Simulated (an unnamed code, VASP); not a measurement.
# Ge2Mo3 in VASP and in the unnamed code

```
CELL_PARAMETERS angstrom
3.69474 0.00000 0.00000
0.00000 3.69474 0.00000
0.00000 0.00000 13.24880
ATOMIC_POSITIONS crystal
Ge 0.00000 0.00000 0.80054
Ge 0.50000 0.50000 0.80054
Ge 0.50000 0.50000 0.19946
Ge 0.00000 0.00000 0.19946
Mo 0.00000 0.00000 0.00000
Mo 0.50000 0.50000 0.00000
Mo 0.00000 0.00000 0.50000
Mo 0.50000 0.50000 0.50000
Mo 0.50000 0.00000 0.65579
Mo 0.00000 0.50000 0.34421
```

Alike in both runs: functional PBE; k mesh 6 × 6 × 2; occupations gaussian, width 0.1 eV; no spin polarisation.

The unnamed code relaxed the structure, and its values are those at the end. VASP's run is a single point on that final structure, the one shown.

```csv
,VASP,unnamed code
version,VASP 6.6.1,unnamed code
potentials or method,"VASP PAW PBE potentials, release 64 (Ge_d, Mo_sv)","scalar-relativistic, plane waves, PAW"
plane-wave cutoff (eV),520,420
valence electrons in the cell,140,140
```

The unnamed code gave:

```
gap on the k mesh at the Fermi level (eV) : none
pressure (GPa)                            : 0.1
rms of the force components (eV/Å)        : 0.008
```

Which values does VASP return?

gap on the k mesh at the Fermi level (eV): none; pressure (GPa): 0.4; rms of the force components (eV/Å): 0.009.

A gap of «none» marks a metal or a gap that the smearing closes.

Cost of the runs:

|  | VASP | unnamed code |
| --- | --- | --- |
| wall time | not given | 35 s |
| run on | 1 core | 1 thread |
| processor | Intel Xeon Platinum 8488C (Sapphire Rapids) | Intel Xeon Platinum 8488C (Sapphire Rapids) |
| launch command | `mpirun -np 1 vasp_std > vasp.out` | `dft run input.yaml --threads 1 --pin off --max-ram 2560MiB --backend cpu --events-out ev --progress --plain --runs-dir out` |

Each run was timed once on a shared host, so it is rough. The unnamed code's time covers its whole relaxation, of 4 steps. The unnamed code was a development build.
